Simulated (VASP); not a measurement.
# Rb (I4/mmm) in VASP: notebook

The runs below take Rb through single point, with PBE, revPBE+D4, HF+D4.

Program: VASP 6.6.1. These are calculated values, not measurements. Logs are shortened: lines on timing, memory, paths and dates and some standing lists are left out, and cuts for length are marked.

### 1 The cell of the first run

Symmetry: I4/mmm, No. 139, tetragonal system. The conventional cell has a = 5.909 Å, b = 5.909 Å, c = 5.462 Å, α = 90.00°, β = 90.00°, γ = 90.00°.

### 2 Single point, PBE

Input file INCAR:

```
ALGO = Fast
EDIFF = 1E-6
ENCUT = 520
GGA = PE
ISIF = 2
ISMEAR = -1
LASPH = True
LCHARG = True
LELF = True
LREAL = False
LVHAR = True
LWAVE = False
NBANDS = 10
NELM = 60
PREC = Accurate
SIGMA = 0.05
```

Input file KPOINTS:

```
k-points
0
Gamma
  11 11 11
```

Input file POSCAR:

```
Rb
1.0
   -2.9545118615      2.9545118615      2.7308451955
    2.9545118615     -2.9545118615      2.7308451955
    2.9545118615      2.9545118615     -2.7308451955
Rb
1
Direct
    0.0000000000      0.0000000000      0.0000000000
```

Potentials or basis: VASP PAW PBE potentials, release 64 (Rb_sv).

Command:

```console
> cat potpaw_PBE.64/Rb_sv/POTCAR > POTCAR
> mpirun -np 1 vasp_std > vasp.out
```

OUTCAR:

```text
EDIFF = 1E-6
   ENCUT = 520
   GGA = PE
   ISIF = 2
   ISMEAR = -1
   LASPH = True
   LREAL = False
   NELM = 60
   PREC = Accurate

 ion  position               nearest neighbor table
   1  0.000  0.000  0.000-

  LATTYP: Found a body centered tetragonal cell.
 ALAT       =     5.9090237230
 C/A-ratio  =     0.9242965754

  Lattice vectors:

 A1 = (  -2.9545118615,   2.9545118615,   2.7308451955)
 A2 = (   2.9545118615,  -2.9545118615,   2.7308451955)
 A3 = (   2.9545118615,   2.9545118615,  -2.7308451955)

Analysis of symmetry for initial positions (statically):
=====================================================================
 Subroutine PRICEL returns:
 Original cell was already a primitive cell.

 Routine SETGRP: Setting up the symmetry group for a
 body centered tetragonal supercell.

 Subroutine GETGRP returns: Found 16 space group operations
 (whereof 16 operations were pure point group operations)
 out of a pool of 16 trial point group operations.

The static configuration has the point symmetry D_4h.

Analysis of symmetry for dynamics (positions and initial velocities):
=====================================================================
 Subroutine PRICEL returns:
 Original cell was already a primitive cell.

 Routine SETGRP: Setting up the symmetry group for a
 body centered tetragonal supercell.

 Subroutine GETGRP returns: Found 16 space group operations
 (whereof 16 operations were pure point group operations)
 out of a pool of 16 trial point group operations.

The dynamic configuration has the point symmetry D_4h.

 Subroutine INISYM returns: Found 16 space group operations
 (whereof 16 operations are pure point group operations),
 and found     1 'primitive' translations

----------------------------------------------------------------------------------------

                                     Primitive cell

  volume of cell :      95.3517

  direct lattice vectors                    reciprocal lattice vectors
    -2.954511861  2.954511861  2.730845196     0.000000000  0.169232693  0.183093498
     2.954511861 -2.954511861  2.730845196     0.169232693  0.000000000  0.183093498
     2.954511861  2.954511861 -2.730845196     0.169232693  0.169232693  0.000000000

  length of vectors
[... 81 lines left out ...]
   LREAL  =      F    real-space projection
   EDIFFG = 0.1E-04   stopping-criterion for IOM
   NSW    =      0    number of steps for IOM
   IBRION =     -1    ionic relax: 0-MD 1-quasi-New 2-CG
   NFREE  =      0    steps in history (QN), initial steepest desc. (CG)
   ISIF   =      2    stress and relaxation
   ISYM   =      2    0-nonsym 1-usesym 2-fastsym
   POTIM  = 0.5000    time-step for ionic-motion
   TEBEG  =    0.0;   TEEND  =   0.0 temperature during run
   PSTRESS=    0.0 pullay stress
   NELECT =       9.0000    total number of electrons
   NUPDOWN=      -1.0000    fix difference up-down
   EMIN   =  10.00;   EMAX   =-10.00  energy-range for DOS
   EFERMI =   0.00;   METHOD = LEGACY
   ISMEAR =    -1;   SIGMA  =   0.05  broadening in eV -4-tet -1-fermi 0-gaus
   EFERMI_NEDOS =   21; number of points for ismear=-14 and -15
   IALGO  =     68    algorithm
   IMIX   =      4    mixing-type and parameters
     AMIX     =   0.40;   BMIX     =  1.00
     AMIX_MAG =   1.60;   BMIX_MAG =  1.00
  volume/ion in A,a.u.               =      95.35       643.47
  Fermi-wavevector in a.u.,A,eV,Ry     =   0.745383  1.408570  7.559340  0.555596
  Thomas-Fermi vector in A             =   1.840957
   LORBIT       =      0    0 simple, 1 ext, 2 COOP (PROOUT), +10 PAW based schemes
   GGA     = PE    functional components
   LHFCALC =     F    Hartree Fock is set to
   AEXX    =    0.0000 exact exchange contribution
   IVDW    =     0    specifies the selected vdW correction
   LEPSILON=     F    determine dielectric tensor
   LRPA    =     F    only Hartree local field effects (RPA)
 non-spin polarized calculation
 RMM-DIIS sequential band-by-band and
  energy-cutoff  :      520.00
  volume of cell :       95.35
 maximum number of plane-waves:      2590
 NGX is ok and might be reduce to    40

 number of electron       9.0000000 magnetization

 Free energy of the ion-electron system (eV)
  ---------------------------------------------------
  ext. energy  EPLUGINS =         0.00000000
  ---------------------------------------------------
  free energy    TOTEN  =        -0.93837104 eV

  energy without entropy =       -0.93165462  energy(sigma->0) =       -0.93501283

 E-fermi :  -0.0724     XC(G=0):  -5.3551

 val. band max:       -0.1137526171   @ k =  -0.4545   0.4545   0.0000
 cond. band min:      -0.0431481449   @ k =  -0.3636   0.3636   0.2727
 fundamental gap:      0.0706044722
 Fermi energy:        -0.0724053185

 k-point     1 :       0.0000    0.0000    0.0000
  band No.  band energies     occupation
      1     -29.0187      2.00000
      2     -13.0652      2.00000
      3     -13.0652      2.00000
      4     -13.0647      2.00000
      5      -2.0005      2.00000
      6       3.2947      0.00000
      7       3.6976      0.00000
      8       3.6976      0.00000
      9       4.1701      0.00000
     10       4.7167      0.00000
[... 287 lines left out ...]
 k-point    24 :      -0.1818    0.1818    0.0000
  band No.  band energies     occupation
      1     -29.0178      2.00000
      2     -13.0893      2.00000
      3     -13.0716      2.00000
      4     -13.0644      2.00000
      5      -1.6516      2.00000
      6       2.6909      0.00000
      7       3.3441      0.00000
      8       3.9366      0.00000
      9       4.0388      0.00000
     10       4.5453      0.00000

 [... further k-points ...]

------------------------ aborting loop because EDIFF is reached ----------------------------------------

  FORCE on cell =-STRESS in cart. coord.  units (eV):
  Direction    XX          YY          ZZ          XY          YZ          ZX
  --------------------------------------------------------------------------------------
  -------------------------------------------------------------------------------------
  Total       -0.0847823     -0.0847823     -0.0436988      0.0000000      0.0000000      0.0000000
  in kB       -1.4245813     -1.4245813     -0.7342623      0.0000000      0.0000000      0.0000000
  external PRESSURE =      -1.1944750 kB  Pullay stress =       0.0000000 kB

 VOLUME and BASIS-vectors are now :
 -----------------------------------------------------------------------------
  energy-cutoff  :      520.00
  volume of cell :       95.35
      direct lattice vectors                 reciprocal lattice vectors
    -2.954511861  2.954511861  2.730845196     0.000000000  0.169232693  0.183093498
     2.954511861 -2.954511861  2.730845196     0.169232693  0.000000000  0.183093498
     2.954511861  2.954511861 -2.730845196     0.169232693  0.169232693  0.000000000

 POSITION                                       TOTAL-FORCE (eV/Angst)
 -----------------------------------------------------------------------------------
      0.00000      0.00000      0.00000        -0.000000      0.000000     -0.000000
 -----------------------------------------------------------------------------------
    total drift:                               -0.000000     -0.000000     -0.000000

  FREE ENERGIE OF THE ION-ELECTRON SYSTEM (eV)
  ---------------------------------------------------
  free  energy   TOTEN  =        -0.9383710353 eV

  energy  without entropy=       -0.9316546243  energy(sigma->0) =       -0.93501283
```

It took 62 s on 1 thread of Intel Xeon Platinum 8559C (Emerald Rapids), shared host; peak memory 0.3 GiB.

What came out:

```yaml
Free_energy: -0.9384 eV
Pressure: -0.1 GPa
Band_gap_on_the_k_mesh: zero (an odd number of electrons rules out a gap without spin polarisation)
```

### 3 Single point, revPBE+D4

Input file INCAR:

```
PREC = Accurate
ENCUT = 500
EDIFF = 1E-6
ISMEAR = -5
SIGMA = 0.1
LREAL = F
LASPH = T
NELM = 120
ALGO = Normal
ISIF = 2
LWAVE = F
LCHARG = F
GGA = RE
IVDW = 13
NBANDS = 10
GGA_COMPAT = F
```

Input file KPOINTS:

```
regular mesh
0
Gamma
  7 7 7
```

Input file POSCAR:

```
Rb
1.0
   -2.9545118600      2.9545118600      2.7308451950
    2.9545118600     -2.9545118600      2.7308451950
    2.9545118600      2.9545118600     -2.7308451950
Rb
1
Direct
    0.0000000000      0.0000000000      0.0000000000
```

Potentials or basis: VASP PAW PBE potentials, release 64 (Rb_sv).

Command:

```console
> cat potpaw_PBE.64/Rb_sv/POTCAR > POTCAR
> mpirun -np 1 vasp_std > vasp.out
```

Run time: 23 s. Hardware: 1 thread of AMD EPYC 7R43 (Zen 3), shared host; peak memory 0.18 GiB.

It converged, with:

| Property | Result |
| --- | --- |
| Free energy | -0.9136 eV |
| Pressure | 0.0 GPa |
| Band gap on the k mesh | zero (an odd number of electrons rules out a gap without spin polarisation) |
| Dispersion energy per atom | -0.081 eV |

Levels at points of the mesh, in eV from the Fermi level:
| k point | band 3 | band 4 | band 5 | band 6 | band 7 | band 8 |
| --- | --- | --- | --- | --- | --- | --- |
| (0.00, 0.00, 0.00) | -13.06 | -13.06 | -1.93 | 3.40 | 3.80 | 3.80 |

Caveat: the PAW data sets were made with another functional, which shifts forces and pressure a little; tetrahedron occupations give inexact forces and stress in metals.

### 4 Single point, HF+D4, collinear spin (109.65 Å³/atom)

This run uses another cell than the first one, of 109.65 Å³/atom.

Input file POSCAR:

```
Rb
1.0
   -3.0954112120      3.0954112120      2.8610779827
    3.0954112120     -3.0954112120      2.8610779827
    3.0954112120      3.0954112120     -2.8610779827
Rb
1
Direct
    0.0000000000      0.0000000000      0.0000000000
```

Input file INCAR.step1:

```
SYSTEM = Rb
  PREC = Accurate
  ENCUT = 400
  EDIFF = 1E-5
  ISMEAR = 0
  SIGMA = 0.01
  LREAL = .FALSE.
  LASPH = .TRUE.
  NELM = 200
  ALGO = Normal
  ISIF = 2
  LWAVE = .TRUE.
  LCHARG = .FALSE.
  ISPIN = 2
  MAGMOM = 0.23
  LORBIT = 11
  NBANDS = 14
  GGA = PE
  GGA_COMPAT = .FALSE.
```

Input file INCAR.step2:

```
SYSTEM = Rb
  PREC = Accurate
  ENCUT = 400
  EDIFF = 1E-6
  ISMEAR = 0
  SIGMA = 0.01
  LREAL = .FALSE.
  LASPH = .TRUE.
  NELM = 200
  ALGO = Normal
  ISIF = 2
  LWAVE = .FALSE.
  LCHARG = .FALSE.
  ISPIN = 2
  MAGMOM = 0.23
  LORBIT = 11
  GGA = PE
  LHFCALC = .TRUE.
  AEXX = 1.0
  ALDAC = 0.0
  AGGAC = 0.0
  PRECFOCK = Normal
  IVDW = 13
  NBANDS = 14
  ISTART = 1
  GGA_COMPAT = .FALSE.
```

Input file KPOINTS:

```
Automatic mesh
0
G
  4 4 4
  0 0 0
```

Command:

```console
> cat potpaw_PBE.64/Rb_sv/POTCAR > POTCAR
> cp INCAR.step1 INCAR
> mpirun -np 1 vasp_std > vasp.out
> cp INCAR.step2 INCAR
> mpirun -np 1 vasp_std > vasp.out
```

Wall time 12 min (1 thread of Intel Xeon Platinum 8375C at 2.90GHz (Ice Lake), shared host); peak memory 0.25 GiB.

Results (log left out):

```yaml
Free_energy: -1.5742 eV
Pressure: 0.1 GPa
Net_moment: 0.09 μB per cell
Valence_electrons_inside_the_program's_atomic_spheres: Rb 7.53
Dispersion_energy_per_atom: -0.102 eV
```

Stress tensor (GPa, compression positive):
```
 0.20  0.00  0.00
 0.00  0.20  0.00
 0.00  0.00 -0.23
```

Levels at points of the mesh, in eV from the Fermi level:
Spin up:
```
           k point  band 1  band 2  band 3  band 4  band 5  band 6  band 7  band 8
(0.00, 0.00, 0.00)  -40.36  -19.73  -19.73  -19.72   -4.62    6.36    6.85    6.85
(0.50, 0.00, 0.00)  -40.35  -19.79  -19.75  -19.73    1.92    2.06    5.17    6.98
(0.50, 0.50, 0.00)  -40.35  -19.79  -19.74  -19.73    1.48    1.54    5.68    6.89
(0.50, 0.50, 0.50)  -40.35  -19.77  -19.77  -19.76    3.41    3.77    4.82    4.82
```
Spin down:
```csv
k point,band 1,band 2,band 3,band 4,band 5,band 6,band 7,band 8
"(0.00, 0.00, 0.00)",-40.34,-19.72,-19.72,-19.72,-4.23,6.43,6.91,6.91
"(0.50, 0.00, 0.00)",-40.34,-19.78,-19.74,-19.72,2.19,2.38,5.27,7.06
"(0.50, 0.50, 0.00)",-40.34,-19.78,-19.73,-19.72,1.83,1.97,5.77,6.96
"(0.50, 0.50, 0.50)",-40.34,-19.76,-19.76,-19.75,3.60,3.92,5.00,5.00
```

Caveat: the k points lie up to 0.37 Å⁻¹ apart; a moment this small can come from the mesh or the smearing; the PAW data sets were made with another functional, which shifts forces and pressure a little.

### 5 Summary

```csv
level,spin,cell,k mesh,cutoff (eV),smearing,grid for exact exchange (PRECFOCK),share of exact exchange,gap on the mesh (eV),pressure (GPa)
PBE,off,"a = 4.992 Å, angles 107.4, 107.4, 113.7°, 1 atom",11 × 11 × 11,520,fermi-dirac 0.05 eV,-,-,none,-0.1
revPBE+D4,off,"a = 4.992 Å, angles 107.4, 107.4, 113.7°, 1 atom",7 × 7 × 7,500,tetrahedron,-,-,none,0.0
HF+D4,collinear,"a = 5.230 Å, angles 107.4, 107.4, 113.7°, 1 atom",4 × 4 × 4,400,gaussian 0.01 eV,Normal,1,none,0.1
```

Alike in all rows: task single point; potentials or basis VASP PAW PBE potentials, release 64 (Rb_sv).

Caveats: some runs use coarse meshes; the PAW data sets were made with another functional, which shifts forces and pressure a little (at least some runs); tetrahedron occupations give inexact forces and stress in metals (at least some runs); a moment this small can come from the mesh or the smearing (at least some runs).

Total energies depend on the potentials used, so only differences within one code and one set of settings carry meaning.

The gap in the log of VASP goes by the Fermi energy; the results here count the filled bands.